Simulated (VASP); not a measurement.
Here is a VASP 6.6.1 calculation.

INCAR

```
  PREC = Accurate
  ENCUT = 400
  EDIFF = 1E-6
  ISMEAR = 0
  SIGMA = 0.05
  LREAL = False
  LASPH = True
  NELM = 120
  ALGO = Normal
  ISIF = 2
  LWAVE = False
  LCHARG = False
  LDIPOL = True
  IDIPOL = 3
  DIPOL = 0.5 0.5 0.374
  GGA = PE
  IVDW = 12
  NBANDS = 26
  GGA_COMPAT = False
  NELMDL = -8
```

The input KPOINTS:

```
Automatic mesh
0
Gamma
  9 9 1
```

POSCAR

```
GaP
1.0
    3.8810980839      0.0000000000      0.0000000000
   -1.9405490420      3.3611295353      0.0000000000
    0.0000000000      0.0000000000     18.2908070583
Ga P
2 2
Direct
    0.3333333333      0.6666666667      0.2676428390
    0.3333333333      0.6666666667      0.5013888687
    0.6666666667      0.3333333333      0.2460252293
    0.6666666667      0.3333333333      0.4797712589
```

Potentials or basis: VASP PAW PBE potentials, release 64 (Ga_d, P).

The run is started by

```sh
$ cat potpaw_PBE.64/Ga_d/POTCAR potpaw_PBE.64/P/POTCAR > POTCAR
$ mpirun -np 1 vasp_std > vasp.out
```

(1) Estimate the dispersion energy per atom.

(2) Predict the largest force.

## Answers

(1) -0.171 eV.

(2) 0.038 eV/Å.

Caveat: the cell differs from its parent crystal (layers slid over each other).

The PBE+D3(BJ) single point behind this (4 atoms in its input) took 56 s (wall time) on one MPI rank of Intel Xeon 6975P-C (Granite Rapids). The host was shared with other jobs.
